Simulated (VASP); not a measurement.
Wanted: the native input for a VASP 6.6.1 run.

| Property | Result |
| --- | --- |
| Task | single point |
| Functional | PBEsol |
| Potentials or basis | VASP PAW PBE potentials, release 64 (Zr_sv, N) |
| Cutoff | 600 eV |
| k mesh | 11 × 11 × 11 |
| Occupations | methfessel-paxton, width 0.1 eV |
| Spin | no spin polarisation |
| Dipole correction | no |
| Further INCAR settings | ALGO = Normal; EDIFF = 1e-06; NBANDS = 16 |

The structure of ZrN lies in POSCAR:

```
ZrN
1.0
    0.0000000000      2.3302666288      2.3302666288
    2.3302666288      0.0000000000      2.3302666288
    2.3302666288      2.3302666288      0.0000000000
Zr N
1 1
Direct
    0.5000000000      0.5000000000      0.5000000000
    0.0000000000      0.0000000000      0.0000000000
```

One way to write it, as run:

INCAR

```
PREC = Accurate
ENCUT = 600
EDIFF = 1E-6
ISMEAR = 1
SIGMA = 0.1
LREAL = F
LASPH = T
NELM = 120
ALGO = Normal
ISIF = 2
LWAVE = F
LCHARG = T
GGA = PS
LELF = T
LVHAR = T
NBANDS = 16
GGA_COMPAT = F
```

KPOINTS

```
regular mesh
0
Gamma
  11 11 11
```

Potentials or basis: VASP PAW PBE potentials, release 64 (Zr_sv, N).

Run with:

```console
$ cat potpaw_PBE.64/Zr_sv/POTCAR potpaw_PBE.64/N/POTCAR > POTCAR
$ mpirun -np 1 vasp_std > vasp.out
```

Results of the run:

The pressure is -16.1 GPa. The band gap on the k mesh is zero (an odd number of electrons rules out a gap without spin polarisation).

Caveat: the cell stands under tension; the PAW data sets were made with another functional, which shifts forces and pressure a little; an odd number of electrons without spin polarisation forces a metal; a magnetic or distorted state may lie lower.

It took 55 s on 1 thread of Intel Xeon 8259CL, on a shared host, peak memory 0.17 GiB.
